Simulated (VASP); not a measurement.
# Hf7SiO15 (a cell with a defect) in VASP: notebook

Runs on Hf7SiO15 (a cell with a defect). Level: PBE. Tasks: single point.

Program: VASP 6.6.1. These are calculated values, not measurements. Logs are shortened: lines on timing, memory, paths and dates and some standing lists are left out, and cuts for length are marked.

## 1. The cell of the first run

The cell holds a defect, 23 atoms: a = 7.192 Å, b = 7.352 Å, c = 7.330 Å, α = 58.66°, β = 60.82°, γ = 60.52°.

## 2. Single point, PBE

INCAR reads:

```
PREC = Accurate
ENCUT = 520
EDIFF = 1E-6
ISMEAR = -1
SIGMA = 0.01
LREAL = False
LASPH = True
NELM = 120
ALGO = Normal
ISIF = 2
LWAVE = False
LCHARG = True
GGA = PE
LELF = True
LVHAR = True
NBANDS = 99
GGA_COMPAT = False
```

KPOINTS reads:

```
regular mesh
0
Gamma
  1 1 1
```

POSCAR reads:

```
Hf7SiO15
1.0
    0.0000000000      5.0697034800      5.1017273300
    5.2943205200      0.0000000000      5.1017273300
    5.2943205200      5.0697034800      0.0000000000
Hf Si O
7 1 15
Direct
    0.2521412444      0.0076494584      0.0245135774
    0.2596069229      0.4796930726      1.0011458638
    0.7888678967      0.9683438471      0.4915406753
    0.2199384855      0.0314058664      0.5028881730
    0.7272128000      0.5153507622     -0.0052476517
    0.2483347187      0.4956568081      0.4640939899
    0.7648273167      1.0231142663      0.9480531277
    0.6395137140      0.5394184797      0.5408800296
    0.0297048450      0.3342638710      0.0621075397
    0.5286547874      0.8051903997      0.5598125907
    0.3978960195      0.4522950955      0.6750724221
    0.9034170850      0.9737932595      0.1638350323
    0.1539311391      0.3653864443      0.3425707502
    0.6218078742      0.8702757774      0.8757246979
    0.3497810658      0.6550777715      0.1036869555
    0.8583047814      0.1375787978      0.6008999707
    0.1490929527      0.8557195899      0.3950232901
    0.6410492902      0.3844442520      0.8593802436
    0.4212907562      0.0854204619      0.1378862119
    0.9182045159      0.5960753419      0.6585759393
    0.2065993100      0.1459211006      0.7244722661
    0.0653818537      0.7824672420      0.8603442696
    0.5838087293      0.2831107409      0.3368148209
```

Potentials or basis: VASP PAW PBE potentials, release 64 (Hf_pv, Si, O).

The run is started by

```bash
$ cat potpaw_PBE.64/Hf_pv/POTCAR potpaw_PBE.64/Si/POTCAR potpaw_PBE.64/O/POTCAR > POTCAR
$ mpirun -np 1 vasp_gam > vasp.out
```

OUTCAR:

```text
PREC = Accurate
   ENCUT = 520
   EDIFF = 1E-6
   ISMEAR = -1
   LREAL = False
   LASPH = True
   NELM = 120
   ISIF = 2
   GGA = PE

 ion  position               nearest neighbor table
   1  0.252  0.008  0.025-  21 2.01  15 2.14  19 2.16  17 2.21   9 2.21  14 2.23  12 2.29   2 3.41
                             3 3.42   6 3.46   4 3.49   7 3.50   5 3.57   7 3.75   5 3.78   6 3.80
   2  0.260  0.480  0.001-  22 1.98  13 2.03   9 2.14  11 2.17  15 2.23  18 2.28  19 2.36   8 3.11
                             1 3.41   6 3.42   4 3.43   5 3.48   7 3.55   5 3.73   4 3.79   7 3.81
   3  0.789  0.968  0.492-  23 2.09  12 2.11  16 2.12  17 2.15  20 2.23  14 2.31  10 2.42   4 3.40
                             1 3.42   6 3.44   5 3.46   7 3.49   5 3.77   4 3.85   7 3.87
   4  0.220  0.031  0.503-  13 2.01  10 2.10  21 2.13  16 2.16  17 2.16  19 2.26  22 2.37   7 3.31
                             8 3.36   6 3.38   3 3.40   2 3.43   1 3.49   2 3.79   3 3.85   1 3.85
   5  0.727  0.515  0.995-   9 2.06  20 2.07  14 2.12  18 2.12  23 2.24  15 2.25   3 3.46   2 3.48
                             6 3.48   1 3.57   7 3.68   7 3.70   2 3.73   3 3.77   1 3.78
   6  0.248  0.496  0.464-  20 2.07  13 2.07  11 2.10  15 2.15  23 2.18  17 2.21  21 2.33   8 3.31
                             4 3.38   2 3.42   3 3.44   1 3.46   5 3.48   1 3.80
   7  0.765  0.023  0.948-  12 2.05  22 2.07  16 2.07  19 2.11  18 2.17  14 2.21   4 3.31   8 3.41
                             3 3.49   1 3.50   2 3.55   5 3.68   5 3.70   1 3.75   2 3.81   3 3.87
   8  0.640  0.539  0.541-  10 1.76  11 1.78  18 2.00  16 2.48   2 3.11   6 3.31   4 3.36   7 3.41

   9  0.030  0.334  0.062-   5 2.06   2 2.14   1 2.21
  10  0.529  0.805  0.560-   8 1.76   4 2.10   3 2.42
  11  0.398  0.452  0.675-   8 1.78   6 2.10   2 2.17
  12  0.903  0.974  0.164-   7 2.05   3 2.11   1 2.29
  13  0.154  0.365  0.343-   4 2.01   2 2.03   6 2.07
  14  0.622  0.870  0.876-   5 2.12   7 2.21   1 2.23   3 2.31
  15  0.350  0.655  0.104-   1 2.14   6 2.15   2 2.23   5 2.25
  16  0.858  0.138  0.601-   7 2.07   3 2.12   4 2.16   8 2.48
  17  0.149  0.856  0.395-   3 2.15   4 2.16   1 2.21   6 2.21
  18  0.641  0.384  0.859-   8 2.00   5 2.12   7 2.17   2 2.28
  19  0.421  0.085  0.138-   7 2.11   1 2.16   4 2.26   2 2.36
  20  0.918  0.596  0.659-   6 2.07   5 2.07   3 2.23
  21  0.207  0.146  0.724-   1 2.01   4 2.13   6 2.33
  22  0.065  0.782  0.860-   2 1.98   7 2.07   4 2.37
  23  0.584  0.283  0.337-   3 2.09   6 2.18   5 2.24

  LATTYP: Found a face centered orthorhombic cell.
 ALAT       =    10.1394069600
 B/A-ratio  =     1.0063167107
 C/A-ratio  =     1.0443057549

  Lattice vectors:

 A1 = (  -5.2943205200,   0.0000000000,  -5.1017273300)
 A2 = (  -5.2943205200,   5.0697034800,   0.0000000000)
 A3 = (   0.0000000000,   5.0697034800,  -5.1017273300)

Analysis of symmetry for initial positions (statically):
=====================================================================
 Subroutine PRICEL returns:
 Original cell was already a primitive cell.
[... 154 lines left out ...]
   EFERMI =   0.00;   METHOD = LEGACY
   ISMEAR =    -1;   SIGMA  =   0.01  broadening in eV -4-tet -1-fermi 0-gaus
   EFERMI_NEDOS =   21; number of points for ismear=-14 and -15
   IALGO  =     38    algorithm
   IMIX   =      4    mixing-type and parameters
     AMIX     =   0.40;   BMIX     =  1.00
     AMIX_MAG =   1.60;   BMIX_MAG =  1.00
  volume/ion in A,a.u.               =      11.91        80.35
  Fermi-wavevector in a.u.,A,eV,Ry     =   1.379885  2.607604 25.906602  1.904082
  Thomas-Fermi vector in A             =   2.504813
   LORBIT       =      0    0 simple, 1 ext, 2 COOP (PROOUT), +10 PAW based schemes
   GGA     = PE    functional components
   LHFCALC =     F    Hartree Fock is set to
   AEXX    =    0.0000 exact exchange contribution
   IVDW    =     0    specifies the selected vdW correction
   LEPSILON=     F    determine dielectric tensor
   LRPA    =     F    only Hartree local field effects (RPA)
 non-spin polarized calculation
  energy-cutoff  :      520.00
  volume of cell :      273.87
 maximum number of plane-waves:      3694
 NGX is ok and might be reduce to    54
   NGX = 27   NGY = 27   NGZ = 27

 number of electron     164.0000005 magnetization

 Free energy of the ion-electron system (eV)
  ---------------------------------------------------
  ext. energy  EPLUGINS =         0.00000000
  ---------------------------------------------------
  free energy    TOTEN  =      -223.78855786 eV

  energy without entropy =     -223.78855786  energy(sigma->0) =     -223.78855786

 E-fermi :   4.7186     XC(G=0): -11.2551

 val. band max:        4.3874615119   @ k =   0.0000   0.0000   0.0000
 cond. band min:       6.8643779631   @ k =   0.0000   0.0000   0.0000
 fundamental gap:      2.4769164512
 Fermi energy:         4.7185557509

 k-point     1 :       0.0000    0.0000    0.0000
  band No.  band energies     occupation
      1     -26.7497      2.00000
      2     -26.7051      2.00000
      3     -26.6729      2.00000
      4     -26.6416      2.00000
      5     -26.6271      2.00000
      6     -26.5958      2.00000
[... 86 lines left out ...]
     93       8.6749      0.00000
     94       8.7253      0.00000
 [bands above 94 left out]

------------------------ aborting loop because EDIFF is reached ----------------------------------------

  FORCE on cell =-STRESS in cart. coord.  units (eV):
  Direction    XX          YY          ZZ          XY          YZ          ZX
  --------------------------------------------------------------------------------------
  -------------------------------------------------------------------------------------
  Total       -3.3641449     -9.1417755     -2.9452432     -0.5913028      1.3184719      1.1217548
  in kB      -19.6809135    -53.4811957    -17.2302554     -3.4592385      7.7133215      6.5624874
  external PRESSURE =     -30.1307882 kB  Pullay stress =       0.0000000 kB

 VOLUME and BASIS-vectors are now :
 -----------------------------------------------------------------------------
  energy-cutoff  :      520.00
  volume of cell :      273.87
      direct lattice vectors                 reciprocal lattice vectors
     0.000000000  5.069703480  5.101727330    -0.094440825  0.098625097  0.098006022
     5.294320520  0.000000000  5.101727330     0.094440825 -0.098625097  0.098006022
     5.294320520  5.069703480  0.000000000     0.094440825  0.098625097 -0.098006022

 POSITION                                       TOTAL-FORCE (eV/Angst)
 -----------------------------------------------------------------------------------
      0.17028      1.40256      1.32538         0.019332      0.021830     -0.032160
      2.54572      1.32194      3.77171         0.000296     -0.010097     -0.050105
      7.72910      6.49129      8.96482        -0.036731      0.032656      0.071566
      2.82872      3.66452      1.28229         0.066881     -0.050935      0.001893
      7.99497      8.72985      6.33922        -0.088602     -0.075607      0.006451
      5.08123      3.61180      3.79564        -0.041652     -0.034859     -0.033642
[... 15 lines left out ...]
      8.69757      4.69316      4.32549         0.035112      0.034497     -0.011805
      3.28208      4.66729      4.42279         0.024694      0.012714      0.023240
 -----------------------------------------------------------------------------------
    total drift:                               -0.000298     -0.000334     -0.000125

  FREE ENERGIE OF THE ION-ELECTRON SYSTEM (eV)
  ---------------------------------------------------
  free  energy   TOTEN  =      -223.7885578561 eV

  energy  without entropy=     -223.7885578561  energy(sigma->0) =     -223.78855786
```

OSZICAR:

```text
N       E                     dE             d eps       ncg     rms          rms(c)
DAV:   1     0.165548822533E+04    0.16555E+04   -0.10619E+05   198   0.174E+03
DAV:   2    -0.103908793282E+03   -0.17594E+04   -0.16984E+04   273   0.481E+02
DAV:   3    -0.260661240838E+03   -0.15675E+03   -0.15571E+03   228   0.122E+02
DAV:   4    -0.264472877432E+03   -0.38116E+01   -0.38000E+01   236   0.212E+01
DAV:   5    -0.264540441765E+03   -0.67564E-01   -0.67467E-01   228   0.270E+00    0.134E+02
DAV:   6    -0.224406504377E+03    0.40134E+02   -0.22600E+02   212   0.439E+01    0.115E+02
DAV:   7    -0.223910838322E+03    0.49567E+00   -0.12416E+01   236   0.127E+01    0.708E+01
DAV:   8    -0.223867885835E+03    0.42952E-01   -0.14368E+00   236   0.482E+00    0.154E+01
DAV:   9    -0.223789456680E+03    0.78429E-01   -0.34932E-01   228   0.233E+00    0.469E+00
DAV:  10    -0.223788721433E+03    0.73525E-03   -0.47426E-02   236   0.782E-01    0.525E-01
DAV:  11    -0.223788145732E+03    0.57570E-03   -0.83365E-03   244   0.413E-01    0.525E-01
DAV:  12    -0.223788479101E+03   -0.33337E-03   -0.19746E-03   220   0.157E-01    0.108E-01
DAV:  13    -0.223788529398E+03   -0.50297E-04   -0.38667E-04   236   0.720E-02    0.607E-02
DAV:  14    -0.223788552756E+03   -0.23359E-04   -0.46113E-05   236   0.289E-02    0.364E-02
DAV:  15    -0.223788558382E+03   -0.56250E-05   -0.19563E-05   228   0.159E-02    0.239E-02
DAV:  16    -0.223788557856E+03    0.52537E-06   -0.21698E-06   148   0.724E-03
   1 F= -.22378856E+03 E0= -.22378856E+03  d E =-.287719E-14
```

It took 54 s on 1 thread of Intel Xeon 6975P-C (Granite Rapids), shared host; peak memory 0.4 GiB.

What came out:

- Free energy: -223.7886 eV
- Pressure: -3.0 GPa
- Largest force: 0.164 eV/Å

Forces on the atoms (eV/Å):
```
Hf   0.019  0.022 -0.032
Hf   0.000 -0.010 -0.050
Hf  -0.037  0.033  0.072
Hf   0.067 -0.051  0.002
Hf  -0.089 -0.076  0.006
Hf  -0.042 -0.035 -0.034
Hf  -0.062 -0.045  0.065
Si  -0.063  0.018  0.015
O   -0.026 -0.035  0.042
O    0.115 -0.105  0.050
O    0.056 -0.087 -0.111
O    0.036 -0.023 -0.005
O   -0.067  0.078  0.072
O    0.003  0.037 -0.009
O    0.018  0.045 -0.005
O   -0.067  0.103 -0.078
O    0.014 -0.035  0.002
O    0.068  0.088 -0.060
O   -0.027 -0.034  0.004
O    0.051  0.024  0.049
O   -0.027  0.042 -0.007
O    0.035  0.034 -0.012
O    0.025  0.013  0.023
```

Levels at points of the mesh, in eV from the Fermi level:
| k point | band 80 | band 81 | band 82 | band 83 | band 84 | band 85 |
| --- | --- | --- | --- | --- | --- | --- |
| (0.00, 0.00, 0.00) | -1.85 | -1.82 | -0.33 | 2.15 | 2.78 | 3.00 |

Caveat: the k points lie up to 1.06 Å⁻¹ apart; spin-orbit coupling is left out, which moves the levels of the heavy elements.

## 3. Single point, PBE

INCAR reads:

```
SYSTEM = Hf7SiO15
PREC     = Accurate       ! precision mode
ENCUT    = 520            ! plane-wave cutoff, eV
EDIFF    = 1E-6           ! SCF threshold, eV
ISMEAR   = -1             ! smearing method
SIGMA    = 0.01           ! smearing width, eV
LREAL    = .False.        ! projectors in reciprocal space
LASPH    = .True.         ! aspherical terms in the spheres
NELM     = 120            ! most SCF steps
ALGO     = Normal         ! electronic algorithm
ISIF     = 2              ! what is computed and relaxed
LWAVE    = .False.        ! write WAVECAR
LCHARG   = .False.        ! write CHGCAR
GGA      = PE             ! functional
NBANDS   = 99             ! bands
GGA_COMPAT= .False.
```

KPOINTS reads:

```
regular mesh
0
Gamma
  1 1 1
  0 0 0
```

POSCAR reads:

```
Hf7SiO15
1.0
    0.0000000000      5.0697034800      5.1017273300
    5.2943205200      0.0000000000      5.1017273300
    5.2943205200      5.0697034800      0.0000000000
Hf Si O
7 1 15
Direct
    0.2545646803      0.0125820130      0.0182240395
    0.2787458787      0.4851392498      0.9866645642
    0.7940537407      0.9702110446      0.4956170662
    0.2080191675      0.0491669865      0.4936263382
    0.7337624617      0.5243797043     -0.0043422157
    0.2468619712      0.4992575116      0.4585618612
    0.7631444488      1.0123389158      0.9705947141
    0.6551440546      0.5147563315      0.5206868550
    0.0402355152      0.3194933546      0.0549085424
    0.6930371757      0.6257443963      0.2442222399
    0.4086489064      0.4400745068      0.6714118884
    0.9076320914      0.9474447769      0.1804852961
    0.1420078961      0.3847478134      0.3297826923
    0.6133382321      0.8947263307      0.8446552560
    0.3540567061      0.6566790560      0.1000930519
    0.8426006268      0.1908069326      0.5860171968
    0.1497086056      0.8625511300      0.3953688853
    0.6413049770      0.3501242046      0.9202490181
    0.4169647393      0.0839723743      0.1448081669
    0.9254744880      0.5990761396      0.6649245775
    0.2032014043      0.1357577653      0.7218348641
    0.0762972547      0.7919860695      0.8327584272
    0.5641555022      0.2560255946      0.3705108431
```

Potentials or basis: VASP PAW PBE potentials, release 64 (Hf_pv, Si, O).

The run is started by

```bash
$ cat potpaw_PBE.64/Hf_pv/POTCAR potpaw_PBE.64/Si/POTCAR potpaw_PBE.64/O/POTCAR > POTCAR
$ mpirun -np 1 vasp_gam > vasp.out
```

Wall time 42 s (1 thread of Intel Xeon 6975P-C (Granite Rapids), shared host); peak memory 0.4 GiB.

It converged, with:

| Property | Result |
| --- | --- |
| Free energy | -223.0825 eV |
| Pressure | -4.2 GPa |
| Largest force | 0.201 eV/Å |

Forces in eV/Å, atoms in the order of the input:
```
Hf   0.039  0.027  0.004
Hf   0.009  0.041 -0.021
Hf  -0.027  0.037  0.057
Hf   0.104 -0.146  0.001
Hf  -0.007 -0.038  0.031
Hf  -0.049 -0.040 -0.019
Hf   0.044 -0.016  0.029
Si   0.030  0.065  0.007
O   -0.051 -0.032  0.000
O   -0.144 -0.134  0.041
O    0.081 -0.069 -0.093
O    0.044 -0.049 -0.003
O   -0.078  0.101  0.072
O   -0.019  0.006 -0.004
O    0.013  0.041 -0.013
O   -0.086  0.102 -0.058
O    0.036 -0.044  0.000
O    0.041  0.031 -0.045
O   -0.030 -0.028 -0.002
O    0.032  0.029  0.038
O   -0.043  0.030 -0.015
O    0.029  0.037  0.010
O    0.031  0.049 -0.017
```

Stress tensor (GPa, compression positive):
```
-6.07  2.66  0.02
 2.66 -5.52  3.08
 0.02  3.08 -1.07
```

Levels at points of the mesh, in eV from the Fermi level:
| k point | band 78 | band 79 | band 80 | band 81 | band 82 | band 83 | band 84 | band 85 | band 86 | band 87 |
| --- | --- | --- | --- | --- | --- | --- | --- | --- | --- | --- |
| (0.00, 0.00, 0.00) | -2.27 | -2.11 | -1.97 | -1.78 | -0.28 | 2.11 | 2.36 | 2.96 | 3.07 | 3.17 |

Caveat: the k points lie up to 1.06 Å⁻¹ apart; spin-orbit coupling is left out, which moves the levels of the heavy elements.
